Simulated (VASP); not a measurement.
Set up this calculation in VASP 6.6.1, as the native input.

```yaml
Task: single point
Functional: PBE
Potentials_or_basis: VASP PAW PBE potentials, release 64 (La, Y_sv, O)
Cutoff: 600 eV
k_mesh: 3 × 3 × 3
Occupations: gaussian, width 0.2 eV
Spin: no spin polarisation
Dipole_correction: no
Further_INCAR_settings: ALGO = Normal; EDIFF = 1e-06; NBANDS = 37
```

The structure of La3YO2 lies in POSCAR:

```
La3YO2
1.0
    7.1173099771      0.0000000000      0.0000000000
   -3.5586549885      6.1637712467      0.0000000000
    0.0000000000      0.0000000000      3.1695771065
La Y O
3 1 2
Direct
    0.5000000000      0.0000000000      0.5000000000
    0.0000000000      0.5000000000      0.5000000000
    0.5000000000      0.5000000000      0.5000000000
    0.0000000000      0.0000000000      0.5000000000
    0.3333333333      0.6666666667     -0.0000000398
    0.6666666667      0.3333333333      1.0000000398
```

The cell was generated, and may not be a known phase.

One way to write it, as run:

INCAR

```
SYSTEM = La3YO2
PREC = Accurate
ENCUT = 600
EDIFF = 1E-6
ISMEAR = 0
SIGMA = 0.2
LREAL = .FALSE.
LASPH = .TRUE.
NELM = 200
ALGO = Normal
ISIF = 2
LWAVE = .FALSE.
LCHARG = .FALSE.
GGA = PE
NBANDS = 37
GGA_COMPAT = .FALSE.
LMAXMIX = 6
```

KPOINTS

```
Automatic mesh
0
G
  3 3 3
  0 0 0
```

Potentials or basis: VASP PAW PBE potentials, release 64 (La, Y_sv, O).

Launch:

```bash
$ cat potpaw_PBE.64/La/POTCAR potpaw_PBE.64/Y_sv/POTCAR potpaw_PBE.64/O/POTCAR > POTCAR
$ mpirun -np 1 vasp_std > vasp.out
```

Results of the run:

```yaml
Pressure: -0.5 GPa
Band_gap_on_the_k_mesh: zero (bands 28 and 29 overlap by 1.10 eV)
```

Caveat: the k points lie up to 0.66 Å⁻¹ apart, too coarse for converged energies and pressures of a metal; spin-orbit coupling is left out, which moves the levels of the heavy elements.

Wall time 84 s on 1 thread of Intel(R) Xeon(R) Processor (Emerald Rapids), on a shared host, peak memory 0.34 GiB.
